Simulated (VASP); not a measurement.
# CuAu (Pm) in VASP: single point with PBEsol

Aim: the single point of CuAu with PBEsol.

Program: VASP 6.6.1. These are calculated values, not measurements. Logs are shortened: lines on timing, memory, paths and dates and some standing lists are left out, and cuts for length are marked.

## 1. The cell of the first run

It takes space group Pm (No. 6, monoclinic). Conventional cell: a = 2.800 Å, b = 2.800 Å, c = 3.670 Å, α = 90.00°, β = 90.00°, γ = 90.00°. Within 3.1 Å of Cu (site symmetry m) lie 8 Au at 2.35 to 3.07 Å and 4 Cu at 2.80 Å. Au (site symmetry m) has 8 Cu at 2.35 to 3.07 Å and 4 Au at 2.80 Å within 3.1 Å.

## 2. Single point, PBEsol (atom 2 (Au) moved by (-0.300, -0.300) A along y and z)

Input file INCAR:

```
SYSTEM = CuAu
PREC = Accurate ; ENCUT = 600
EDIFF = 1E-6 ; ISMEAR = 0
SIGMA = 0.15 ; LREAL = .FALSE.
LASPH = .TRUE. ; NELM = 120
ALGO = Normal ; ISIF = 2
LWAVE = .FALSE. ; LCHARG = .FALSE.
GGA = PS ; NBANDS = 18
GGA_COMPAT = .FALSE.
```

Input file KPOINTS:

```
regular mesh
0
G
  18 18 14
  0 0 0
```

Input file POSCAR:

```
CuAu
1.0
    2.8000000000      0.0000000000      0.0000000000
    0.0000000000      2.8000000000      0.0000000000
    0.0000000000      0.0000000000      3.6700000000
Cu Au
1 1
Direct
    0.5000000000      0.5000000000      0.5000000000
    0.0000000000     -0.1071428571     -0.0817438692
```

Potentials or basis: VASP PAW PBE potentials, release 64 (Cu, Au).

Run with:

```sh
$ cat potpaw_PBE.64/Cu/POTCAR potpaw_PBE.64/Au/POTCAR > POTCAR
$ mpirun -np 1 vasp_std > vasp.out
```

OUTCAR:

```text
SYSTEM = CuAu
   PREC = Accurate
   ENCUT = 600
   EDIFF = 1E-6
   ISMEAR = 0
   LREAL = .FALSE.
   LASPH = .TRUE.
   NELM = 120
   ISIF = 2
   GGA = PS

 ion  position               nearest neighbor table
   1  0.500  0.500  0.500-   2 2.35   2 2.35   2 2.68   2 2.68   2 2.78   2 2.78   2 3.07   2 3.07

   2  0.000  0.893  0.918-   1 2.35   1 2.35   1 2.68   1 2.68   1 2.78   1 2.78   1 3.07   1 3.07

  LATTYP: Found a simple tetragonal cell.
 ALAT       =     2.8000000000
 C/A-ratio  =     1.3107142857

  Lattice vectors:

 A1 = (   2.8000000000,   0.0000000000,   0.0000000000)
 A2 = (   0.0000000000,   2.8000000000,   0.0000000000)
 A3 = (   0.0000000000,   0.0000000000,   3.6700000000)

Analysis of symmetry for initial positions (statically):
=====================================================================
 Subroutine PRICEL returns:
 Original cell was already a primitive cell.

 Routine SETGRP: Setting up the symmetry group for a
 simple tetragonal supercell.

 Subroutine GETGRP returns: Found  2 space group operations
 (whereof  2 operations were pure point group operations)
 out of a pool of 16 trial point group operations.

The static configuration has the point symmetry C_1h.

Analysis of symmetry for dynamics (positions and initial velocities):
=====================================================================
 Subroutine PRICEL returns:
 Original cell was already a primitive cell.

 Routine SETGRP: Setting up the symmetry group for a
 simple tetragonal supercell.

 Subroutine GETGRP returns: Found  2 space group operations
 (whereof  2 operations were pure point group operations)
 out of a pool of 16 trial point group operations.

The dynamic configuration has the point symmetry C_1h.

 Subroutine INISYM returns: Found  2 space group operations
 (whereof  2 operations are pure point group operations),
 and found     1 'primitive' translations

----------------------------------------------------------------------------------------

                                     Primitive cell

  volume of cell :      28.7728

  direct lattice vectors                    reciprocal lattice vectors
     2.800000000  0.000000000  0.000000000     0.357142857  0.000000000  0.000000000
     0.000000000  2.800000000  0.000000000     0.000000000  0.357142857  0.000000000
     0.000000000  0.000000000  3.670000000     0.000000000  0.000000000  0.272479564

  length of vectors
     2.800000000  2.800000000  3.670000000     0.357142857  0.357142857  0.272479564

  position of ions in fractional coordinates (direct lattice)
     0.500000000  0.500000000  0.500000000
     0.000000000  0.892857143  0.918256131

  ion indices of the primitive-cell ions
   primitive index   ion index
                 1           1
                 2           2

----------------------------------------------------------------------------------------

 KPOINTS: regular mesh

Automatic generation of k-mesh.
 Grid dimensions read from file:
 generate k-points for:   18   18   14

 Generating k-lattice:

  Cartesian coordinates                     Fractional coordinates (reciprocal lattice)
     0.019841270  0.000000000  0.000000000     0.055555556  0.000000000  0.000000000
     0.000000000  0.019841270  0.000000000     0.000000000  0.055555556  0.000000000
     0.000000000  0.000000000  0.019462826     0.000000000  0.000000000  0.071428571

  Length of vectors
     0.019841270  0.019841270  0.019462826

  Shift w.r.t. Gamma in fractional coordinates (k-lattice)
     0.000000000  0.000000000  0.000000000

 Subroutine IBZKPT returns following result:
 ===========================================

 Found   1280 irreducible k-points:

 Following reciprocal coordinates:
            Coordinates               Weight
  0.000000  0.000000  0.000000      1.000000
  0.055556  0.000000  0.000000      2.000000
  0.000000  0.055556  0.000000      2.000000
  0.111111  0.000000  0.000000      2.000000
  0.000000  0.111111  0.000000      2.000000
  0.166667  0.000000  0.000000      2.000000
[... 16 lines left out ...]
  0.166667  0.055556  0.000000      4.000000
 -0.055556  0.166667  0.000000      4.000000
 [... further k-points ...]
   k-points           NKPTS =   1280   k-points in BZ     NKDIM =   1280   number of bands    NBANDS=     18
   number of dos      NEDOS =    301   number of ions     NIONS =      2
   total plane-waves  NPLWV =  17280
   dimension x,y,z NGX =    24 NGY =   24 NGZ =   30
   dimension x,y,z NGXF=    48 NGYF=   48 NGZF=   60
   ions per type =               1   1
   NGX,Y,Z   is equivalent  to a cutoff of  14.25, 14.25, 13.59 a.u.
   NGXF,Y,Z  is equivalent  to a cutoff of  28.50, 28.50, 27.18 a.u.
 SYSTEM =  CuAu
   PREC   = accura    normal or accurate (medium, high low for compatibility)
   ISTART =      0    job   : 0-new  1-cont  2-samecut
   ICHARG =      2    charge: 1-file 2-atom 10-const
   ISPIN  =      1    spin polarized calculation?
   LNONCOLLINEAR =      F non collinear calculations
   LSORBIT =      F    spin-orbit coupling
   LASPH  =      T    aspherical Exc in radial PAW
   ENCUT  =  600.0 eV  44.10 Ry    6.64 a.u.   5.59  5.59  7.33*2*pi/ulx,y,z
   NELM   =    120;   NELMIN=  2; NELMDL= -5     # of ELM steps
   EDIFF  = 0.1E-05   stopping-criterion for ELM
   LREAL  =      F    real-space projection
   EDIFFG = 0.1E-04   stopping-criterion for IOM
   NSW    =      0    number of steps for IOM
   IBRION =     -1    ionic relax: 0-MD 1-quasi-New 2-CG
   NFREE  =      0    steps in history (QN), initial steepest desc. (CG)
   ISIF   =      2    stress and relaxation
   ISYM   =      2    0-nonsym 1-usesym 2-fastsym
   POTIM  = 0.5000    time-step for ionic-motion
   TEBEG  =    0.0;   TEEND  =   0.0 temperature during run
   PSTRESS=    0.0 pullay stress
   NELECT =      22.0000    total number of electrons
   NUPDOWN=      -1.0000    fix difference up-down
   EMIN   =  10.00;   EMAX   =-10.00  energy-range for DOS
   EFERMI =   0.00;   METHOD = LEGACY
   ISMEAR =     0;   SIGMA  =   0.15  broadening in eV -4-tet -1-fermi 0-gaus
   EFERMI_NEDOS =   21; number of points for ismear=-14 and -15
   IALGO  =     38    algorithm
   IMIX   =      4    mixing-type and parameters
     AMIX     =   0.40;   BMIX     =  1.00
     AMIX_MAG =   1.60;   BMIX_MAG =  1.00
  volume/ion in A,a.u.               =      14.39        97.08
  Fermi-wavevector in a.u.,A,eV,Ry     =   1.497000  2.828919 30.490762  2.241008
  Thomas-Fermi vector in A             =   2.608944
   LORBIT       =      0    0 simple, 1 ext, 2 COOP (PROOUT), +10 PAW based schemes
   GGA     = PS    functional components
   LHFCALC =     F    Hartree Fock is set to
   AEXX    =    0.0000 exact exchange contribution
   IVDW    =     0    specifies the selected vdW correction
   LEPSILON=     F    determine dielectric tensor
   LRPA    =     F    only Hartree local field effects (RPA)
 non-spin polarized calculation
 Gauss-broadening in eV      SIGMA  =   0.15
  energy-cutoff  :      600.00
  volume of cell :       28.77
 maximum number of plane-waves:       980
   NGX = 11   NGY = 11   NGZ = 15

 number of electron      22.0000012 magnetization

 Free energy of the ion-electron system (eV)
  ---------------------------------------------------
  ext. energy  EPLUGINS =         0.00000000
  ---------------------------------------------------
  free energy    TOTEN  =        -7.78889057 eV

  energy without entropy =       -7.78228517  energy(sigma->0) =       -7.78558787

 E-fermi :   8.7740     XC(G=0): -12.8479

 val. band max:        8.7738635335   @ k =   0.1111   0.1111   0.2857
 cond. band min:       8.7753920175   @ k =   0.5000  -0.1111   0.3571
 fundamental gap:      0.0015284840
 Fermi energy:         8.7740370827

 k-point     1 :       0.0000    0.0000    0.0000
  band No.  band energies     occupation
      1      -1.2529      2.00000
      2       1.8039      2.00000
      3       2.0725      2.00000
      4       4.2224      2.00000
      5       4.5772      2.00000
      6       5.6420      2.00000
[... 10 lines left out ...]
     17      25.6038      0.00000
     18      26.6222      0.00000

 k-point     2 :       0.0556    0.0000    0.0000
  band No.  band energies     occupation
      1      -1.1785      2.00000
      2       1.8532      2.00000
      3       2.0975      2.00000
      4       4.1814      2.00000
      5       4.5846      2.00000
      6       5.5626      2.00000
[... 10 lines left out ...]
     17      26.1646      0.00000
     18      26.6717      0.00000

 k-point     3 :       0.0000    0.0556    0.0000
  band No.  band energies     occupation
      1      -1.1808      2.00000
      2       1.8319      2.00000
      3       2.1208      2.00000
      4       4.2293      2.00000
      5       4.5316      2.00000
      6       5.6033      2.00000
[... 10 lines left out ...]
     17      25.5863      0.00000
     18      26.6554      0.00000

 k-point     4 :       0.1111    0.0000    0.0000
  band No.  band energies     occupation
      1      -0.9596      2.00000
      2       1.9839      2.00000
      3       2.1853      2.00000
      4       4.0638      2.00000
      5       4.6025      2.00000
      6       5.3730      2.00000
[... 10 lines left out ...]
     17      26.5521      0.00000
     18      27.6895      0.00000

 k-point     5 :       0.0000    0.1111    0.0000
  band No.  band energies     occupation
      1      -0.9692      2.00000
      2       1.9063      2.00000
      3       2.2708      2.00000
      4       4.2479      2.00000
      5       4.3970      2.00000
      6       5.4940      2.00000
[... 10 lines left out ...]
     17      26.5623      0.00000
     18      27.0126      0.00000

 k-point     6 :       0.1667    0.0000    0.0000
  band No.  band energies     occupation
      1      -0.6102      2.00000
      2       2.1313      2.00000
      3       2.3863      2.00000
      4       3.8847      2.00000
      5       4.6221      2.00000
      6       5.1295      2.00000
[... 10 lines left out ...]
     17      26.3278      0.00000
     18      27.7541      0.00000

 k-point     7 :       0.0000    0.1667    0.0000
  band No.  band energies     occupation
      1      -0.6327      2.00000
      2       2.0116      2.00000
      3       2.5238      2.00000
      4       4.1869      2.00000
      5       4.2726      2.00000
      6       5.3344      2.00000
[... 10 lines left out ...]
     17      26.4889      0.00000
     18      27.7132      0.00000

 k-point     8 :       0.2222    0.0000    0.0000
  band No.  band energies     occupation
      1      -0.1549      2.00000
      2       2.2630      2.00000
      3       2.7040      2.00000
      4       3.6717      2.00000
      5       4.6284      2.00000
      6       4.8812      2.00000
[... 10 lines left out ...]
     17      25.7142      0.00000
     18      27.0618      0.00000
[... 229 lines left out ...]
     17      24.6563      0.00000
     18      25.2756      0.00000

 k-point    20 :       0.0556    0.0556    0.0000
  band No.  band energies     occupation
      1      -1.1063      2.00000
      2       1.8831      2.00000
      3       2.1435      2.00000
      4       4.1864      2.00000
      5       4.5398      2.00000
      6       5.5215      2.00000
[... 10 lines left out ...]
     17      26.1196      0.00000
     18      26.7025      0.00000

 k-point    21 :       0.1111    0.0556    0.0000
  band No.  band energies     occupation
      1      -0.8874      2.00000
      2       2.0226      2.00000
      3       2.2212      2.00000
      4       4.0659      2.00000
      5       4.5578      2.00000
      6       5.3234      2.00000
[... 10 lines left out ...]
     17      26.6097      0.00000
     18      27.6142      0.00000

 k-point    22 :      -0.0556    0.1111    0.0000
  band No.  band energies     occupation
      1      -0.8947      2.00000
      2       1.9606      2.00000
      3       2.2892      2.00000
      4       4.1969      2.00000
      5       4.4103      2.00000
      6       5.4060      2.00000
[... 10 lines left out ...]
     17      26.6063      0.00000
     18      27.0705      0.00000

 k-point    23 :       0.1667    0.0556    0.0000
  band No.  band energies     occupation
      1      -0.5382      2.00000
      2       2.1838      2.00000
      3       2.4059      2.00000
      4       3.8849      2.00000
      5       4.5756      2.00000
      6       5.0711      2.00000
[... 10 lines left out ...]
     17      26.4026      0.00000
     18      27.9097      0.00000

 k-point    24 :      -0.0556    0.1667    0.0000
  band No.  band energies     occupation
      1      -0.5582      2.00000
      2       2.0669      2.00000
      3       2.5384      2.00000
      4       4.1492      2.00000
      5       4.2679      2.00000
      6       5.2397      2.00000
[... 10 lines left out ...]
     17      26.5647      0.00000
     18      27.9223      0.00000

 [... further k-points ...]

------------------------ aborting loop because EDIFF is reached ----------------------------------------

  FORCE on cell =-STRESS in cart. coord.  units (eV):
  Direction    XX          YY          ZZ          XY          YZ          ZX
  --------------------------------------------------------------------------------------
  -------------------------------------------------------------------------------------
  Total        2.6442406      1.2742609      2.3208036      0.0000000      2.0608303      0.0000000
  in kB      147.2412262     70.9556199    129.2310394      0.0000000    114.7547566      0.0000000
  external PRESSURE =     115.8092952 kB  Pullay stress =       0.0000000 kB

 VOLUME and BASIS-vectors are now :
 -----------------------------------------------------------------------------
  energy-cutoff  :      600.00
  volume of cell :       28.77
      direct lattice vectors                 reciprocal lattice vectors
     2.800000000  0.000000000  0.000000000     0.357142857  0.000000000  0.000000000
     0.000000000  2.800000000  0.000000000     0.000000000  0.357142857  0.000000000
     0.000000000  0.000000000  3.670000000     0.000000000  0.000000000  0.272479564

 POSITION                                       TOTAL-FORCE (eV/Angst)
 -----------------------------------------------------------------------------------
      1.40000      1.40000      1.83500         0.000000     -1.655660     -2.873485
      0.00000      2.50000      3.37000         0.000000      1.655660      2.873485
 -----------------------------------------------------------------------------------
    total drift:                                0.000000     -0.000013     -0.000120

  FREE ENERGIE OF THE ION-ELECTRON SYSTEM (eV)
  ---------------------------------------------------
  free  energy   TOTEN  =        -7.7888905675 eV

  energy  without entropy=       -7.7822851690  energy(sigma->0) =       -7.78558787
```

It took 15 min on 1 thread of Oxide Virtual Turin-like, shared host; peak memory 0.84 GiB.

Results:

```yaml
Free_energy: -7.7889 eV
Pressure: 11.6 GPa
Largest_force: 3.316 eV/Å
Band_gap_on_the_k_mesh: zero (bands 11 and 12 overlap by 6.15 eV)
```

Forces in eV/Å, atoms in the order of the input:
```
Cu   0.000 -1.656 -2.873
Au   0.000  1.656  2.873
```

Caveat: the cell differs from its parent crystal (atom 2 (Au) moved by (-0.300, -0.300) A along y and z); the stress differs along the axes, from 7 to 15 GPa; the PAW data sets were made with another functional, which shifts forces and pressure a little; spin-orbit coupling is left out, which moves the levels of the heavy elements.
